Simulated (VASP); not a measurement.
Here is a VASP 6.6.1 calculation.

The input INCAR:

```
PREC     = Accurate       # precision mode
ENCUT    = 500            # plane-wave cutoff, eV
EDIFF    = 1E-7           # SCF threshold, eV
ISMEAR   = 0              # smearing method
SIGMA    = 0.1            # smearing width, eV
LREAL    = False          # projectors in reciprocal space
LASPH    = True           # aspherical terms in the spheres
NELM     = 120            # most SCF steps
ALGO     = Normal         # electronic algorithm
ISIF     = 3              # what is computed and relaxed
LWAVE    = False          # write WAVECAR
LCHARG   = False          # write CHGCAR
GGA      = PS             # functional
IBRION   = 2              # ionic algorithm
NSW      = 100            # ionic steps
EDIFFG   = -0.005         # ionic threshold
GGA_COMPAT= False        
NELMIN   = 4
```

KPOINTS

```
Automatic mesh
0
Gamma
  18 18 10
```

POSCAR

```
Al
1.0
    2.8279072859      0.0000000000      0.0000000000
   -1.4139536429      2.4490395491      0.0000000000
    0.0000000000      0.0000000000      4.7019100226
Al
2
Direct
    0.3333333333      0.6666666667      0.2500000000
    0.6666666667      0.3333333333      0.7500000000
```

Potentials or basis: VASP PAW PBE potentials, release 64 (Al).

Run with:

```sh
$ cat potpaw_PBE.64/Al/POTCAR > POTCAR
$ mpirun -np 1 vasp_std > vasp.out
```

**Question.** What does it give for the relaxed cell?

**Answer.** a = 2.831 Å, b = 2.831 Å, c = 4.707 Å, α = 90.00°, β = 90.00°, γ = 120.00°.

**Question.** Estimate the space group after relaxing (to 0.1 Å).

**Answer.** P6_3/mmc (No. 194).

**Question.** Predict the band gap on the k mesh.

**Answer.** Zero (bands 3 and 4 overlap by 7.21 eV).

Final structure:
```
CELL_PARAMETERS angstrom
2.83086 0.00000 0.00000
-1.41543 2.45160 0.00000
0.00000 0.00000 4.70672
ATOMIC_POSITIONS crystal
Al 0.33333 0.66667 0.25000
Al 0.66667 0.33333 0.75000
```

Time and hardware: the PBEsol cell relaxation behind this (2 atoms in its input) took 45 s (wall time) on one MPI rank of Intel Xeon 8481C. The host was shared with other jobs, which can slow a run.
